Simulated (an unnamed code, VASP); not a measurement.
## One calculation of HfO2, two programs

```
Hf O
1.0
     3.57669    0.00000    0.00000
     0.00000    3.57669    0.00000
     0.00000    0.00000    5.30627
Hf O
2 4
Direct
  0.50000 0.50000 0.50000
  0.00000 0.00000 0.00000
  0.00000 0.50000 0.69025
  0.50000 0.00000 0.80975
  0.50000 0.00000 0.30975
  0.00000 0.50000 0.19025
```

Change from the starting cell: uniaxial_z strain +2.0%.

Alike in both runs: task single point; functional r2SCAN; k mesh 8 × 8 × 6; no spin polarisation.

|  | VASP | unnamed code |
| --- | --- | --- |
| version | VASP 6.6.1 | unnamed code |
| potentials or method | VASP PAW PBE potentials, release 64 (Hf_pv, O) | plane waves, PAW |
| plane-wave cutoff (eV) | 520 | 500 |
| occupations | gaussian, width 0.01 eV | fixed |
| valence electrons in the cell | 44 | 76 |

```csv
,VASP,unnamed code,unnamed code less VASP
gap on the k mesh at the Fermi level (eV),5.26,5.29,+0.026
pressure (GPa),-6.1,-2.7,+3.39
"traceless stress, the component that is largest in VASP (GPa)",-2.75,-2.89,-0.140
rms of the force components (eV/Å),0.036,0.001,-0.0348
```

VASP's potentials were made for PBE, not for r2SCAN. Atom by atom the forces differ by 0.035 eV/Å (rms over components). VASP's potentials hold 44 valence electrons a cell and the unnamed code's 76, so a difference there can come from the potentials and not from the codes.

Neither program's run includes spin-orbit coupling.

Cost of the runs:

- unnamed code: 11 s of wall time on 2 threads of an AMD EPYC 7R13 (Zen 3), started by `dft run input.yaml --threads 2 --pin off --max-ram 29491MiB --backend cpu --events-out ev --progress --plain --runs-dir out`.

Each time is that of a single run on a host shared with other jobs, which can slow it. A run may also have computed things that aren't shown. The unnamed code was a development build. These times show the scale of the cost.
